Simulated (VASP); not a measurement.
# SrTe2Pb (an interface model) in VASP: single point with PBE

Aim: the single point of SrTe2Pb (an interface model) with PBE.

Program: VASP 6.6.1. These are calculated values, not measurements. Logs are shortened: lines on timing, memory, paths and dates and some standing lists are left out, and cuts for length are marked.

### Step 1. The cell of the first run

The cell holds layers of an interface, 16 atoms: a = 4.751 Å, b = 4.751 Å, c = 26.467 Å, α = 90.00°, β = 90.00°, γ = 90.00°.

### Step 2. Single point, PBE

The input, INCAR:

```
PREC = Accurate ; ENCUT = 400
EDIFF = 1E-6 ; ISMEAR = 0
SIGMA = 0.03 ; LREAL = F
LASPH = T ; NELM = 120
ALGO = Normal ; ISIF = 2
LWAVE = F ; LCHARG = T
GGA = PE ; LELF = T
LVHAR = T ; NBANDS = 86
GGA_COMPAT = F
```

The input, KPOINTS:

```
Automatic mesh
0
Gamma
  6 6 1
```

The input, POSCAR:

```
SrTe2Pb
1.0
    4.7512551640      0.0000000000      0.0000000000
    0.0000000000      4.7512551640      0.0000000000
    0.0000000000      0.0000000000     26.4670853229
Pb Te Sr
4 8 4
Direct
    0.0000000000      0.0000000000      0.0005821882
    0.5000000000      0.5000000000      0.1249650466
    0.0000000000      0.0000000000      0.2475032864
    0.5000000000      0.5000000000      0.3718861448
    0.5000000000      0.5000000000      0.0014249794
    0.0000000000      0.0000000000      0.1240955980
    0.5000000000      0.5000000000      0.2483727350
    0.0000000000      0.0000000000      0.3710433536
    0.5000000000      0.5000000000      0.4966237087
    0.0000000000      0.0000000000      0.6230699051
    0.5000000000      0.5000000000      0.7493984279
    0.0000000000      0.0000000000      0.8758446243
    0.0000000000      0.0000000000      0.4965547591
    0.5000000000      0.5000000000      0.6232788836
    0.0000000000      0.0000000000      0.7491894494
    0.5000000000      0.5000000000      0.8759135739
```

Potentials or basis: VASP PAW PBE potentials, release 64 (Pb_d, Te, Sr_sv).

The run is started by

```
$ cat potpaw_PBE.64/Pb_d/POTCAR potpaw_PBE.64/Te/POTCAR potpaw_PBE.64/Sr_sv/POTCAR > POTCAR
$ mpirun -np 1 vasp_std > vasp.out
```

OUTCAR:

```text
PREC = Accurate
   ENCUT = 400
   EDIFF = 1E-6
   ISMEAR = 0
   LREAL = F
   LASPH = T
   NELM = 120
   ISIF = 2
   GGA = PE

 ion  position               nearest neighbor table
   1  0.000  0.000  0.001-   6 3.27  12 3.30   5 3.36   5 3.36   5 3.36   5 3.36
   2  0.500  0.500  0.125-   7 3.27   5 3.27   6 3.36   6 3.36   6 3.36   6 3.36
   3  0.000  0.000  0.248-   6 3.27   8 3.27   7 3.36   7 3.36   7 3.36   7 3.36
   4  0.500  0.500  0.372-   7 3.27   9 3.30   8 3.36   8 3.36   8 3.36   8 3.36
   5  0.500  0.500  0.001-   2 3.27  16 3.32   1 3.36   1 3.36   1 3.36   1 3.36
   6  0.000  0.000  0.124-   3 3.27   1 3.27   2 3.36   2 3.36   2 3.36   2 3.36
   7  0.500  0.500  0.248-   2 3.27   4 3.27   3 3.36   3 3.36   3 3.36   3 3.36
   8  0.000  0.000  0.371-   3 3.27  13 3.32   4 3.36   4 3.36   4 3.36   4 3.36
   9  0.500  0.500  0.497-   4 3.30  14 3.35  13 3.36  13 3.36  13 3.36  13 3.36
  10  0.000  0.000  0.623-  15 3.34  13 3.35  14 3.36  14 3.36  14 3.36  14 3.36
  11  0.500  0.500  0.749-  14 3.34  16 3.35  15 3.36  15 3.36  15 3.36  15 3.36
  12  0.000  0.000  0.876-   1 3.30  15 3.35  16 3.36  16 3.36  16 3.36  16 3.36
  13  0.000  0.000  0.497-   8 3.32  10 3.35   9 3.36   9 3.36   9 3.36   9 3.36  14 4.75  14 4.75
                            14 4.75  14 4.75
  14  0.500  0.500  0.623-  11 3.34   9 3.35  10 3.36  10 3.36  10 3.36  10 3.36  15 4.73  15 4.73
                            15 4.73  15 4.73  13 4.75  13 4.75  13 4.75  13 4.75
  15  0.000  0.000  0.749-  10 3.34  12 3.35  11 3.36  11 3.36  11 3.36  11 3.36  14 4.73  14 4.73
                            14 4.73  14 4.73  16 4.75  16 4.75  16 4.75  16 4.75
  16  0.500  0.500  0.876-   5 3.32  11 3.35  12 3.36  12 3.36  12 3.36  12 3.36  15 4.75  15 4.75
                            15 4.75  15 4.75

  LATTYP: Found a simple tetragonal cell.
 ALAT       =     4.7512551640
 C/A-ratio  =     5.5705459735

  Lattice vectors:

 A1 = (   4.7512551640,   0.0000000000,   0.0000000000)
 A2 = (   0.0000000000,   4.7512551640,   0.0000000000)
 A3 = (   0.0000000000,   0.0000000000,  26.4670853229)

Analysis of symmetry for initial positions (statically):
=====================================================================
 Subroutine PRICEL returns:
 Original cell was already a primitive cell.

 Routine SETGRP: Setting up the symmetry group for a
 simple tetragonal supercell.

 Subroutine GETGRP returns: Found 16 space group operations
 (whereof  8 operations were pure point group operations)
 out of a pool of 16 trial point group operations.

The static configuration has the point symmetry C_4v.
 The point group associated with its full space group is D_4h.

Analysis of symmetry for dynamics (positions and initial velocities):
=====================================================================
 Subroutine PRICEL returns:
 Original cell was already a primitive cell.

 Routine SETGRP: Setting up the symmetry group for a
 simple tetragonal supercell.

 Subroutine GETGRP returns: Found 16 space group operations
 (whereof  8 operations were pure point group operations)
 out of a pool of 16 trial point group operations.

The dynamic configuration has the point symmetry C_4v.
 The point group associated with its full space group is D_4h.

 Subroutine INISYM returns: Found 16 space group operations
 (whereof  8 operations are pure point group operations),
 and found     1 'primitive' translations

----------------------------------------------------------------------------------------

                                     Primitive cell

  volume of cell :     597.4792

  direct lattice vectors                    reciprocal lattice vectors
     4.751255164  0.000000000  0.000000000     0.210470700  0.000000000  0.000000000
     0.000000000  4.751255164  0.000000000     0.000000000  0.210470700  0.000000000
     0.000000000  0.000000000 26.467085323     0.000000000  0.000000000  0.037782778

  length of vectors
     4.751255164  4.751255164 26.467085323     0.210470700  0.210470700  0.037782778

  position of ions in fractional coordinates (direct lattice)
     0.000000000  0.000000000  0.000582188
     0.500000000  0.500000000  0.124965047
     0.000000000  0.000000000  0.247503286
     0.500000000  0.500000000  0.371886145
     0.500000000  0.500000000  0.001424979
     0.000000000  0.000000000  0.124095598
[... 8 lines left out ...]
     0.000000000  0.000000000  0.749189449
     0.500000000  0.500000000  0.875913574

  ion indices of the primitive-cell ions
   primitive index   ion index
                 1           1
                 2           2
                 3           3
                 4           4
                 5           5
                 6           6
[... 8 lines left out ...]
                15          15
                16          16

----------------------------------------------------------------------------------------

 KPOINTS: Automatic mesh

Automatic generation of k-mesh.
 Grid dimensions read from file:
 generate k-points for:    6    6    1

 Generating k-lattice:

  Cartesian coordinates                     Fractional coordinates (reciprocal lattice)
     0.035078450  0.000000000  0.000000000     0.166666667  0.000000000  0.000000000
     0.000000000  0.035078450  0.000000000     0.000000000  0.166666667  0.000000000
     0.000000000  0.000000000  0.037782778     0.000000000  0.000000000  1.000000000

  Length of vectors
     0.035078450  0.035078450  0.037782778

  Shift w.r.t. Gamma in fractional coordinates (k-lattice)
     0.000000000  0.000000000  0.000000000

 Subroutine IBZKPT returns following result:
 ===========================================

 Found     10 irreducible k-points:

 Following reciprocal coordinates:
            Coordinates               Weight
  0.000000  0.000000  0.000000      1.000000
  0.166667  0.000000  0.000000      4.000000
  0.333333  0.000000  0.000000      4.000000
  0.500000  0.000000  0.000000      2.000000
  0.166667  0.166667  0.000000      4.000000
  0.333333  0.166667  0.000000      8.000000
  0.500000  0.166667  0.000000      4.000000
  0.333333  0.333333  0.000000      4.000000
  0.500000  0.333333  0.000000      4.000000
  0.500000  0.500000  0.000000      1.000000
   k-points           NKPTS =     10   k-points in BZ     NKDIM =     10   number of bands    NBANDS=     86
   number of dos      NEDOS =    301   number of ions     NIONS =     16
   total plane-waves  NPLWV = 184320
   dimension x,y,z NGX =    32 NGY =   32 NGZ =  180
   dimension x,y,z NGXF=    64 NGYF=   64 NGZF=  360
   ions per type =               4   8   4
   NGX,Y,Z   is equivalent  to a cutoff of  11.20, 11.20, 11.31 a.u.
   NGXF,Y,Z  is equivalent  to a cutoff of  22.39, 22.39, 22.61 a.u.
 SYSTEM =  unknown system
   PREC   = accura    normal or accurate (medium, high low for compatibility)
   ISTART =      0    job   : 0-new  1-cont  2-samecut
   ICHARG =      2    charge: 1-file 2-atom 10-const
   ISPIN  =      1    spin polarized calculation?
   LNONCOLLINEAR =      F non collinear calculations
   LSORBIT =      F    spin-orbit coupling
   LASPH  =      T    aspherical Exc in radial PAW
   ENCUT  =  400.0 eV  29.40 Ry    5.42 a.u.   7.75  7.75 43.16*2*pi/ulx,y,z
   NELM   =    120;   NELMIN=  2; NELMDL= -5     # of ELM steps
   EDIFF  = 0.1E-05   stopping-criterion for ELM
   LREAL  =      F    real-space projection
   EDIFFG = 0.1E-04   stopping-criterion for IOM
   NSW    =      0    number of steps for IOM
   IBRION =     -1    ionic relax: 0-MD 1-quasi-New 2-CG
   NFREE  =      0    steps in history (QN), initial steepest desc. (CG)
   ISIF   =      2    stress and relaxation
   ISYM   =      2    0-nonsym 1-usesym 2-fastsym
   POTIM  = 0.5000    time-step for ionic-motion
   TEBEG  =    0.0;   TEEND  =   0.0 temperature during run
   PSTRESS=    0.0 pullay stress
   NELECT =     144.0000    total number of electrons
   NUPDOWN=      -1.0000    fix difference up-down
   EMIN   =  10.00;   EMAX   =-10.00  energy-range for DOS
   EFERMI =   0.00;   METHOD = LEGACY
   ISMEAR =     0;   SIGMA  =   0.03  broadening in eV -4-tet -1-fermi 0-gaus
   EFERMI_NEDOS =   21; number of points for ismear=-14 and -15
   IALGO  =     38    algorithm
   IMIX   =      4    mixing-type and parameters
     AMIX     =   0.40;   BMIX     =  1.00
     AMIX_MAG =   1.60;   BMIX_MAG =  1.00
  volume/ion in A,a.u.               =      37.34       252.00
  Fermi-wavevector in a.u.,A,eV,Ry     =   1.018798  1.925249 14.122156  1.037949
  Thomas-Fermi vector in A             =   2.152276
   LORBIT       =      0    0 simple, 1 ext, 2 COOP (PROOUT), +10 PAW based schemes
   GGA     = PE    functional components
   LHFCALC =     F    Hartree Fock is set to
   AEXX    =    0.0000 exact exchange contribution
   IVDW    =     0    specifies the selected vdW correction
   LEPSILON=     F    determine dielectric tensor
   LRPA    =     F    only Hartree local field effects (RPA)
 non-spin polarized calculation
 Gauss-broadening in eV      SIGMA  =   0.03
  energy-cutoff  :      400.00
  volume of cell :      597.48
 maximum number of plane-waves:     10884
 NGX is ok and might be reduce to    32
   NGX = 15   NGY = 15   NGZ = 87

 number of electron     143.9999983 magnetization

 Free energy of the ion-electron system (eV)
  ---------------------------------------------------
  ext. energy  EPLUGINS =         0.00000000
  ---------------------------------------------------
  free energy    TOTEN  =       -62.99021511 eV

  energy without entropy =      -62.99021511  energy(sigma->0) =      -62.99021511

 E-fermi :   3.7053     XC(G=0):  -8.6602

 val. band max:        3.5174814234   @ k =   0.3333   0.0000   0.0000
 cond. band min:       4.8295743220   @ k =   0.5000   0.0000   0.0000
 fundamental gap:      1.3120928986
 Fermi energy:         3.7053318252

 k-point     1 :       0.0000    0.0000    0.0000
  band No.  band energies     occupation
      1     -31.3021      2.00000
      2     -31.2995      2.00000
      3     -31.2710      2.00000
      4     -31.2710      2.00000
      5     -13.3585      2.00000
      6     -13.3309      2.00000
[... 859 lines left out ...]
     83       7.6717      0.00000
     84       7.6718      0.00000
 [bands above 84 left out]

------------------------ aborting loop because EDIFF is reached ----------------------------------------

  FORCE on cell =-STRESS in cart. coord.  units (eV):
  Direction    XX          YY          ZZ          XY          YZ          ZX
  --------------------------------------------------------------------------------------
  -------------------------------------------------------------------------------------
  Total       -3.8201316     -3.8201316      1.7546337      0.0000000      0.0000000     -0.0000000
  in kB      -10.2439176    -10.2439176      4.7051581      0.0000000      0.0000000     -0.0000000
  external PRESSURE =      -5.2608924 kB  Pullay stress =       0.0000000 kB

 VOLUME and BASIS-vectors are now :
 -----------------------------------------------------------------------------
  energy-cutoff  :      400.00
  volume of cell :      597.48
      direct lattice vectors                 reciprocal lattice vectors
     4.751255164  0.000000000  0.000000000     0.210470700  0.000000000  0.000000000
     0.000000000  4.751255164  0.000000000     0.000000000  0.210470700  0.000000000
     0.000000000  0.000000000 26.467085323     0.000000000  0.000000000  0.037782778

 POSITION                                       TOTAL-FORCE (eV/Angst)
 -----------------------------------------------------------------------------------
      0.00000      0.00000      0.01541         0.000000     -0.000000      0.007514
      2.37563      2.37563      3.30746        -0.000000      0.000000     -0.011622
      0.00000      0.00000      6.55069         0.000000     -0.000000      0.011622
      2.37563      2.37563      9.84274         0.000000      0.000000     -0.007514
      2.37563      2.37563      0.03772         0.000000     -0.000000      0.010563
      0.00000      0.00000      3.28445         0.000000     -0.000000     -0.005467
[... 8 lines left out ...]
      0.00000      0.00000     19.82886         0.000000     -0.000000      0.001526
      2.37563      2.37563     23.18288         0.000000      0.000000     -0.001919
 -----------------------------------------------------------------------------------
    total drift:                                0.000000     -0.000000      0.000020

  FREE ENERGIE OF THE ION-ELECTRON SYSTEM (eV)
  ---------------------------------------------------
  free  energy   TOTEN  =       -62.9902151075 eV

  energy  without entropy=      -62.9902151075  energy(sigma->0) =      -62.99021511
```

It took 10 min on 1 thread of AMD EPYC 9R14 (Zen 4), shared host; peak memory 0.54 GiB.

Results:

| Property | Result |
| --- | --- |
| Free energy | -62.9902 eV |
| Pressure | -0.5 GPa |
| Largest force | 0.012 eV/Å |
| Band gap on the k mesh | 1.31 eV (least direct gap 1.33 eV) |

Forces in eV/Å, atoms in the order of the input:
```
Pb   0.000  0.000  0.008
Pb   0.000  0.000 -0.012
Pb   0.000  0.000  0.012
Pb   0.000  0.000 -0.008
Te   0.000  0.000  0.011
Te   0.000  0.000 -0.005
Te   0.000  0.000  0.005
Te   0.000  0.000 -0.011
Te   0.000  0.000 -0.005
Te   0.000  0.000 -0.003
Te   0.000  0.000  0.003
Te   0.000  0.000  0.005
Sr   0.000  0.000  0.002
Sr   0.000  0.000 -0.002
Sr   0.000  0.000  0.002
Sr   0.000  0.000 -0.002
```

Levels at points of the mesh, in eV from the valence-band top:
```csv
k point,band 68,band 69,band 70,band 71,band 72,band 73,band 74,band 75,band 76,band 77
"(0.00, 0.00, 0.00)",-0.34,-0.34,-0.14,-0.14,-0.09,1.78,2.08,2.38,2.51,2.87
"(0.50, 0.00, 0.00)",-0.45,-0.26,-0.26,-0.02,-0.02,1.31,1.31,1.69,1.69,1.74
"(0.50, 0.50, 0.00)",-1.22,-0.92,-0.92,-0.27,-0.27,2.03,2.03,2.66,2.66,2.92
```

Caveat: spin-orbit coupling is left out, which moves the levels of the heavy elements.
